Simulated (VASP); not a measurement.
Write the native input for VASP 6.6.1 that does the following.

```yaml
Task: single point
Functional: PBE
Potentials_or_basis: VASP PAW PBE potentials, release 64 (Hg, H)
Cutoff: 500 eV
k_mesh: 12 × 12 × 14
Occupations: methfessel-paxton, width 0.1 eV
Spin: no spin polarisation
Dipole_correction: no
Further_INCAR_settings: ALGO = Normal; EDIFF = 1e-06; NBANDS = 14
```

The structure of HgH2 lies in POSCAR:

```
HgH2
1.0
    3.7362779640      0.0000000000      0.0000000000
    0.0000000000      3.7362779640      0.0000000000
    0.0000000000      0.0000000000      3.3314214270
Hg H
1 2
Direct
    0.5000000000      0.5000000000      0.5000000000
    0.5000000000      0.0000000000      0.5000000000
    0.0000000000      0.5000000000      0.5000000000
```

One way to write it, as run:

INCAR

```
PREC = Accurate ; ENCUT = 500
EDIFF = 1E-6 ; ISMEAR = 1
SIGMA = 0.1 ; LREAL = False
LASPH = True ; NELM = 120
ALGO = Normal ; ISIF = 2
LWAVE = False ; LCHARG = False
GGA = PE ; NBANDS = 14
GGA_COMPAT = False
```

KPOINTS

```
Automatic mesh
0
Gamma
  12 12 14
```

Potentials or basis: VASP PAW PBE potentials, release 64 (Hg, H).

Launch:

```console
$ cat potpaw_PBE.64/Hg/POTCAR potpaw_PBE.64/H/POTCAR > POTCAR
$ mpirun -np 1 vasp_std > vasp.out
```

Results of the run:

| Property | Result |
| --- | --- |
| Pressure | 0.2 GPa |
| Band gap on the k mesh | zero (bands 7 and 8 overlap by 6.38 eV) |

Caveat: spin-orbit coupling is left out, which moves the levels of the heavy elements.

It took 2.5 min on 1 thread of Intel Xeon 8481C, on a shared host, peak memory 0.26 GiB.
